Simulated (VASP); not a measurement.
# Te2Mo in VASP: single point with PBEsol+D3(BJ)

Aim: the single point of Te2Mo with PBEsol+D3(BJ).

Program: VASP 6.6.1. These are calculated values, not measurements. Logs are shortened: lines on timing, memory, paths and dates and some standing lists are left out, and cuts for length are marked.

**1. The cell of the first run**

The cell holds a sheet with vacuum, 3 atoms: a = 3.444 Å, b = 3.444 Å, c = 31.040 Å, α = 90.00°, β = 90.00°, γ = 120.00°.

**2. Single point, PBEsol+D3(BJ)**

Contents of INCAR:

```
SYSTEM = Te2Mo
ALGO = Normal ; DIPOL = 0.5 0.5 0.284
EDIFF = 1E-6 ; ENCUT = 400
GGA = PS ; GGA_COMPAT = .False.
IDIPOL = 3 ; ISIF = 2
ISMEAR = 0 ; IVDW = 12
LASPH = .True. ; LCHARG = .False.
LDIPOL = .True. ; LREAL = .False.
LWAVE = .False. ; NBANDS = 20
NELM = 120 ; NELMDL = -8
PREC = Accurate ; SIGMA = 0.03
```

Contents of KPOINTS:

```
k-points
0
Gamma
  12 12 1
  0 0 0
```

Contents of POSCAR:

```
Te2Mo
1.0
    3.4439768411      0.0000000000      0.0000000000
   -1.7219884206      2.9825714344      0.0000000000
    0.0000000000      0.0000000000     31.0400000020
Te Mo
2 1
Direct
    0.6666666667      0.3333333333      0.2253270970
    0.6666666667      0.3333333333      0.3423275422
    0.3333333333      0.6666666667      0.2838273196
```

Potentials or basis: VASP PAW PBE potentials, release 64 (Te, Mo_sv).

The run is started by

```
$ cat potpaw_PBE.64/Te/POTCAR potpaw_PBE.64/Mo_sv/POTCAR > POTCAR
$ mpirun -np 1 vasp_std > vasp.out
```

OUTCAR:

```text
SYSTEM = Te2Mo
   EDIFF = 1E-6
   ENCUT = 400
   GGA = PS
   ISIF = 2
   ISMEAR = 0
   IVDW = 12
   LASPH = .True.
   LREAL = .False.
   NELM = 120
   NELMDL = -8
   PREC = Accurate
 IVDW          = 12

 ion  position               nearest neighbor table
   1  0.667  0.333  0.225-   3 2.69   3 2.69   3 2.69   2 3.63
   2  0.667  0.333  0.342-   3 2.69   3 2.69   3 2.69   1 3.63
   3  0.333  0.667  0.284-   1 2.69   2 2.69   1 2.69   2 2.69   1 2.69   2 2.69

  LATTYP: Found a hexagonal cell.
 ALAT       =     3.4439768411
 C/A-ratio  =     9.0128364487

  Lattice vectors:

 A1 = (   3.4439768411,   0.0000000000,   0.0000000000)
 A2 = (  -1.7219884206,   2.9825714344,   0.0000000000)
 A3 = (   0.0000000000,   0.0000000000,  31.0400000020)

Analysis of symmetry for initial positions (statically):
=====================================================================
 Subroutine PRICEL returns:
 Original cell was already a primitive cell.

 Routine SETGRP: Setting up the symmetry group for a
 hexagonal supercell.

 Subroutine GETGRP returns: Found 12 space group operations
 (whereof  6 operations were pure point group operations)
 out of a pool of 24 trial point group operations.

The static configuration has the point symmetry C_3v.
 The point group associated with its full space group is D_3h.

Analysis of symmetry for dynamics (positions and initial velocities):
=====================================================================
 Subroutine PRICEL returns:
 Original cell was already a primitive cell.

 Routine SETGRP: Setting up the symmetry group for a
 hexagonal supercell.

 Subroutine GETGRP returns: Found 12 space group operations
 (whereof  6 operations were pure point group operations)
 out of a pool of 24 trial point group operations.

The dynamic configuration has the point symmetry C_3v.
 The point group associated with its full space group is D_3h.

 Subroutine INISYM returns: Found 12 space group operations
 (whereof  6 operations are pure point group operations),
 and found     1 'primitive' translations

----------------------------------------------------------------------------------------

                                     Primitive cell

  volume of cell :     318.8400

  direct lattice vectors                    reciprocal lattice vectors
     3.443976841  0.000000000  0.000000000     0.290361999  0.167640578  0.000000000
    -1.721988421  2.982571434  0.000000000     0.000000000  0.335281157  0.000000000
     0.000000000  0.000000000 31.040000002     0.000000000  0.000000000  0.032216495

  length of vectors
     3.443976841  3.443976841 31.040000002     0.335281157  0.335281157  0.032216495

  position of ions in fractional coordinates (direct lattice)
     0.666666667  0.333333333  0.225327097
     0.666666667  0.333333333  0.342327542
     0.333333333  0.666666667  0.283827320

  ion indices of the primitive-cell ions
   primitive index   ion index
                 1           1
                 2           2
                 3           3

----------------------------------------------------------------------------------------

 KPOINTS: k-points

Automatic generation of k-mesh.
 Grid dimensions read from file:
 generate k-points for:   12   12    1

 Generating k-lattice:

  Cartesian coordinates                     Fractional coordinates (reciprocal lattice)
     0.024196833  0.013970048  0.000000000     0.083333333 -0.000000000  0.000000000
     0.000000000  0.027940096  0.000000000     0.000000000  0.083333333  0.000000000
     0.000000000  0.000000000  0.032216495     0.000000000  0.000000000  1.000000000

  Length of vectors
     0.027940096  0.027940096  0.032216495

  Shift w.r.t. Gamma in fractional coordinates (k-lattice)
     0.000000000  0.000000000  0.000000000

 Subroutine IBZKPT returns following result:
 ===========================================

 Found     19 irreducible k-points:

 Following reciprocal coordinates:
            Coordinates               Weight
  0.000000  0.000000  0.000000      1.000000
  0.083333  0.000000  0.000000      6.000000
  0.166667 -0.000000  0.000000      6.000000
  0.250000 -0.000000  0.000000      6.000000
  0.333333 -0.000000  0.000000      6.000000
  0.416667  0.000000  0.000000      6.000000
[... 11 lines left out ...]
  0.333333  0.250000  0.000000     12.000000
  0.333333  0.333333  0.000000      2.000000
   k-points           NKPTS =     19   k-points in BZ     NKDIM =     19   number of bands    NBANDS=     20
   number of dos      NEDOS =    301   number of ions     NIONS =      3
   total plane-waves  NPLWV = 120960
   dimension x,y,z NGX =    24 NGY =   24 NGZ =  210
   dimension x,y,z NGXF=    48 NGYF=   48 NGZF=  420
   ions per type =               2   1
   NGX,Y,Z   is equivalent  to a cutoff of  11.59, 11.59, 11.25 a.u.
   NGXF,Y,Z  is equivalent  to a cutoff of  23.17, 23.17, 22.49 a.u.
 SYSTEM =  Te2Mo
   PREC   = accura    normal or accurate (medium, high low for compatibility)
   ISTART =      0    job   : 0-new  1-cont  2-samecut
   ICHARG =      2    charge: 1-file 2-atom 10-const
   ISPIN  =      1    spin polarized calculation?
   LNONCOLLINEAR =      F non collinear calculations
   LSORBIT =      F    spin-orbit coupling
   LASPH  =      T    aspherical Exc in radial PAW
   ENCUT  =  400.0 eV  29.40 Ry    5.42 a.u.   5.62  5.62 50.62*2*pi/ulx,y,z
   NELM   =    120;   NELMIN=  2; NELMDL= -8     # of ELM steps
   EDIFF  = 0.1E-05   stopping-criterion for ELM
   LREAL  =      F    real-space projection
   EDIFFG = 0.1E-04   stopping-criterion for IOM
   NSW    =      0    number of steps for IOM
   IBRION =     -1    ionic relax: 0-MD 1-quasi-New 2-CG
   NFREE  =      0    steps in history (QN), initial steepest desc. (CG)
   ISIF   =      2    stress and relaxation
   ISYM   =      2    0-nonsym 1-usesym 2-fastsym
   POTIM  = 0.5000    time-step for ionic-motion
   TEBEG  =    0.0;   TEEND  =   0.0 temperature during run
   PSTRESS=    0.0 pullay stress
   NELECT =      26.0000    total number of electrons
   NUPDOWN=      -1.0000    fix difference up-down
   EMIN   =  10.00;   EMAX   =-10.00  energy-range for DOS
   EFERMI =   0.00;   METHOD = LEGACY
   ISMEAR =     0;   SIGMA  =   0.03  broadening in eV -4-tet -1-fermi 0-gaus
   EFERMI_NEDOS =   21; number of points for ismear=-14 and -15
   IALGO  =     38    algorithm
   IMIX   =      4    mixing-type and parameters
     AMIX     =   0.40;   BMIX     =  1.00
     AMIX_MAG =   1.60;   BMIX_MAG =  1.00
  volume/ion in A,a.u.               =     106.28       717.21
  Fermi-wavevector in a.u.,A,eV,Ry     =   0.709918  1.341551  6.857118  0.503984
  Thomas-Fermi vector in A             =   1.796628
   LORBIT       =      0    0 simple, 1 ext, 2 COOP (PROOUT), +10 PAW based schemes
   GGA     = PS    functional components
   LHFCALC =     F    Hartree Fock is set to
   AEXX    =    0.0000 exact exchange contribution
   IVDW    =    12    specifies the selected vdW correction
   LEPSILON=     F    determine dielectric tensor
   LRPA    =     F    only Hartree local field effects (RPA)
 non-spin polarized calculation
 Gauss-broadening in eV      SIGMA  =   0.03
  energy-cutoff  :      400.00
  volume of cell :      318.84
 maximum number of plane-waves:      5843
 NGX is ok and might be reduce to    24

 dipolmoment           0.000000      0.000000     -0.000005 electrons x Angstroem

 number of electron      25.9999999 magnetization

 dipolmoment           0.000000      0.000000      0.000001 electrons x Angstroem

 Free energy of the ion-electron system (eV)
  ---------------------------------------------------
  ext. energy  EPLUGINS =         0.00000000
  ---------------------------------------------------
  free energy    TOTEN  =       -19.59830719 eV

  energy without entropy =      -19.59830719  energy(sigma->0) =      -19.59830719

 E-fermi :  -1.5838     XC(G=0):  -2.7923

 val. band max:       -1.8983818464   @ k =   0.3333   0.3333   0.0000
 cond. band min:      -0.6267300802   @ k =   0.2500   0.1667   0.0000
 fundamental gap:      1.2716517662
 Fermi energy:        -1.5838435236

 k-point     1 :       0.0000    0.0000    0.0000
  band No.  band energies     occupation
      1     -62.3864      2.00000
      2     -36.6356      2.00000
      3     -36.4373      2.00000
      4     -36.4373      2.00000
      5     -14.8418      2.00000
      6     -13.8852      2.00000
[... 12 lines left out ...]
     19       2.6224      0.00000
     20       3.0493      0.00000

 k-point     2 :       0.0833    0.0000    0.0000
  band No.  band energies     occupation
      1     -62.3855      2.00000
      2     -36.6331      2.00000
      3     -36.4486      2.00000
      4     -36.4400      2.00000
      5     -14.7352      2.00000
      6     -13.8101      2.00000
[... 12 lines left out ...]
     19       2.7465      0.00000
     20       3.1700      0.00000

 k-point     3 :       0.1667   -0.0000    0.0000
  band No.  band energies     occupation
      1     -62.3831      2.00000
      2     -36.6263      2.00000
      3     -36.4793      2.00000
      4     -36.4470      2.00000
      5     -14.4243      2.00000
      6     -13.5910      2.00000
[... 12 lines left out ...]
     19       3.1065      0.00000
     20       3.5189      0.00000

 k-point     4 :       0.2500   -0.0000    0.0000
  band No.  band energies     occupation
      1     -62.3797      2.00000
      2     -36.6169      2.00000
      3     -36.5207      2.00000
      4     -36.4567      2.00000
      5     -13.9392      2.00000
      6     -13.2513      2.00000
[... 314 lines left out ...]
 k-point    18 :       0.3333    0.2500    0.0000
  band No.  band energies     occupation
      1     -62.3718      2.00000
      2     -36.5948      2.00000
      3     -36.5744      2.00000
      4     -36.5233      2.00000
      5     -12.2982      2.00000
      6     -12.1294      2.00000
[... 12 lines left out ...]
     19       4.1709      0.00000
     20       5.2534      0.00000

 k-point    19 :       0.3333    0.3333    0.0000
  band No.  band energies     occupation
      1     -62.3713      2.00000
      2     -36.5936      2.00000
      3     -36.5624      2.00000
      4     -36.5422      2.00000
      5     -12.1794      2.00000
      6     -12.0454      2.00000
[... 12 lines left out ...]
     19       3.3580      0.00000
     20       5.4389      0.00000

------------------------ aborting loop because EDIFF is reached ----------------------------------------

 vacuum level on the upper side and lower side of the slab       (xc-potential included)        -0.008        -0.008

 Edisp (eV)   -1.07952

 E8    (eV) :    -0.7642

  FORCE on cell =-STRESS in cart. coord.  units (eV):
  Direction    XX          YY          ZZ          XY          YZ          ZX
  --------------------------------------------------------------------------------------
  -------------------------------------------------------------------------------------
  Total      -0.02700    -0.02700     0.01163     0.00000     0.00000     0.00000
  in kB      -0.13567    -0.13567     0.05842     0.00000     0.00000     0.00000
  external pressure =       -0.07 kB  Pullay stress =        0.00 kB

 VOLUME and BASIS-vectors are now :
 -----------------------------------------------------------------------------
  energy-cutoff  :      400.00
  volume of cell :      318.84
      direct lattice vectors                 reciprocal lattice vectors
     3.443976841  0.000000000  0.000000000     0.290361999  0.167640578  0.000000000
    -1.721988421  2.982571434  0.000000000     0.000000000  0.335281157  0.000000000
     0.000000000  0.000000000 31.040000002     0.000000000  0.000000000  0.032216495

 POSITION                                       TOTAL-FORCE (eV/Angst)
 -----------------------------------------------------------------------------------
      1.72199      0.99419      6.99415         0.000000      0.000000     -0.032249
      1.72199      0.99419     10.62585         0.000000      0.000000      0.032249
     -0.00000      1.98838      8.81000        -0.000000     -0.000000      0.000000
 -----------------------------------------------------------------------------------
    total drift:                                0.000000     -0.000000     -0.000037

  FREE ENERGIE OF THE ION-ELECTRON SYSTEM (eV)
  ---------------------------------------------------
  free  energy   TOTEN  =       -20.6778276293 eV

  energy  without entropy=      -20.6778276293  energy(sigma->0) =      -20.67782763

 vacuum level on the upper side and lower side of the slab         2.991         2.991
```

Run time: 2.7 min. Hardware: 1 thread of Intel Xeon (Emerald Rapids), shared host; peak memory 0.38 GiB.

Results:

```
Free energy                : -20.6778 eV
Largest force              : 0.032 eV/Å
Band gap on the k mesh     : 1.27 eV (least direct gap 1.32 eV)
Dispersion energy per atom : -0.360 eV
```

Forces in eV/Å, atoms in the order of the input:
```
Te   0.000  0.000 -0.032
Te   0.000  0.000  0.032
Mo   0.000  0.000  0.000
```

Caveat: the PAW data sets were made with another functional, which shifts forces and pressure a little; spin-orbit coupling is left out, which moves the levels of the heavy elements.
